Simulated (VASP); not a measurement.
Input of a VASP 6.6.1 run:

The input INCAR:

```
SYSTEM = CdSe
ALGO = Normal
EDIFF = 1E-6
ENCUT = 500
GGA = PS
GGA_COMPAT = .False.
ISIF = 2
ISMEAR = 0
LASPH = .True.
LCHARG = .True.
LELF = .True.
LREAL = .False.
LVHAR = .True.
LWAVE = .False.
NBANDS = 16
NELM = 120
PREC = Accurate
SIGMA = 0.01
```

The input KPOINTS:

```
k-points
0
Gamma
  4 4 4
  0 0 0
```

The input POSCAR:

```
CdSe
1.0
    0.0000000000      3.0677809647      3.0677809647
    3.0677809647      0.0000000000      3.0677809647
    3.0677809647      3.0677809647      0.0000000000
Cd Se
1 1
Direct
    0.0000000000      0.0000000000      0.0000000000
    0.2500000000      0.2500000000      0.2500000000
```

Potentials or basis: VASP PAW PBE potentials, release 64 (Cd, Se).

Launch:

```sh
$ cat potpaw_PBE.64/Cd/POTCAR potpaw_PBE.64/Se/POTCAR > POTCAR
$ mpirun -np 1 vasp_std > vasp.out
```

(1) What does it give for the pressure?

(2) Estimate the band gap on the k mesh.

## Answers

(1) -0.8 GPa.

(2) 0.41 eV, direct.

Caveat: the k points lie up to 0.44 Å⁻¹ apart; the PAW data sets were made with another functional, which shifts forces and pressure a little.

Cost: the PBEsol single point behind this (2 atoms in its input) needed 14 s (wall time) on one MPI rank of Intel Xeon 8259CL. The host was shared with other jobs.
